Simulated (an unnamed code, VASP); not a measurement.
**SnO: VASP beside the unnamed code**

The input INCAR:

```
SYSTEM = SnO
  PREC = Accurate
  ENCUT = 520
  EDIFF = 1E-6
  ISMEAR = 0
  SIGMA = 0.15
  LREAL = .FALSE.
  LASPH = .TRUE.
  NELM = 100
  ALGO = Normal
  ISIF = 2
  LWAVE = .FALSE.
  LCHARG = .FALSE.
  GGA = CA
  NBANDS = 28
```

Contents of KPOINTS:

```
Automatic mesh
0
G
  10 10 8
  0 0 0
```

POSCAR

```
SnO
1.0
    3.6528000000      0.0000000000      0.0000000000
    0.0000000000      3.6528000000      0.0000000000
    0.0000000000      0.0000000000      4.8890000000
Sn O
2 2
Direct
    0.0000000000      0.5000000000      0.2455950842
    0.5000000000      0.0000000000      0.7544049158
    0.0000000000      0.0000000000      0.0000000000
    0.5000000000      0.5000000000      0.0000000000
```

Input for the unnamed code:

```yaml
crystal:
  lattice:
    - [3.6528, 0.0, 0.0]
    - [0.0, 3.6528, 0.0]
    - [0.0, 0.0, 4.889]
  atoms:
    - { symbol: Sn, position: [0.0, 0.5, 0.2455950842] }
    - { symbol: Sn, position: [0.5, 0.0, 0.7544049158] }
    - { symbol: O, position: [0.0, 0.0, 0.0] }
    - { symbol: O, position: [0.5, 0.5, 0.0] }
basis:
  ecutwfc: 520.0
kpoints:
  mp_grid: { grid: [10, 10, 8] }
hamiltonian:
  xc: lda
  pseudopotentials: { kind: paw, paw: { folder: soft_1 } }
scf:
  occupations: { method: gaussian, width: 0.15 }
output:
  forces: true
  stress: true
  eigenvalues: true
```

Alike in both runs: task single point; functional LDA; k mesh 10 × 10 × 8; occupations gaussian, width 0.15 eV; no spin polarisation.

```csv
,VASP,unnamed code
version,VASP 6.6.1,unnamed code
potentials or method,"VASP PAW LDA potentials, release 64 (Sn_d, O), cutoff 520 eV","scalar-relativistic, plane waves, PAW"
valence electrons in the cell,40,40
```

```csv
,VASP,unnamed code,unnamed code less VASP
gap on the k mesh at the Fermi level (eV),none,none,-
pressure (GPa),3.0,2.5,-0.56
"traceless stress, the component that is largest in VASP (GPa)",-5.06,-5.09,-0.034
rms of the force components (eV/Å),0.043,0.106,+0.0630
```

LDA's correlation is that of Perdew and Zunger in VASP and of Perdew and Wang (1992) in the unnamed code. Atom by atom the forces differ by 0.063 eV/Å (rms over components). A gap of «none» marks a metal or a gap that the smearing closes.

How long it took:

|  | VASP | unnamed code |
| --- | --- | --- |
| wall time | not given | 11 s |
| run on | 1 core | 1 thread |
| processor | AMD EPYC 9R45 (Zen 5) | AMD EPYC 7R43 (Zen 3) |
| launch command | `mpirun -np 1 vasp_std > vasp.out` | `dft run input.yaml --threads 1 --pin off --max-ram 2048MiB --backend cpu --events-out ev --progress --plain --runs-dir out` |

Each time is that of a single run on a shared host, so it is rough. A time includes anything else that the run computed. The unnamed code was a development build.
